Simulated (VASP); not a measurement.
Here is a VASP 6.6.1 calculation.

The input INCAR:

```
ALGO = Normal
EDIFF = 1E-6
ENCUT = 500
GGA = PS
GGA_COMPAT = F
ISIF = 2
ISMEAR = -1
LASPH = T
LCHARG = F
LREAL = F
LWAVE = F
NBANDS = 13
NELM = 120
PREC = Accurate
SIGMA = 0.05
```

The input KPOINTS:

```
k-points
0
Gamma
  15 15 15
```

POSCAR

```
Pb
1.0
    0.0000000000      2.2774669681      2.2774669681
    2.2774669681      0.0000000000      2.2774669681
    2.2774669681      2.2774669681      0.0000000000
Pb
1
Direct
    0.0000000000      0.0000000000      0.0000000000
```

Potentials or basis: VASP PAW PBE potentials, release 64 (Pb_d).

Run with:

```bash
$ cat potpaw_PBE.64/Pb_d/POTCAR > POTCAR
$ mpirun -np 1 vasp_std > vasp.out
```

Question: Predict the band gap on the k mesh.

Answer: Zero (bands 7 and 8 overlap by 11.58 eV).

Question: Estimate the pressure.

Answer: 20.3 GPa.

Caveat: the cell stands under pressure; the PAW data sets were made with another functional, which shifts forces and pressure a little; spin-orbit coupling is left out, which moves the levels of the heavy elements.

Timing: the PBEsol single point behind this took 17 s of wall time on one MPI rank of Intel Xeon 8481C. The host was shared, so the time is rough.
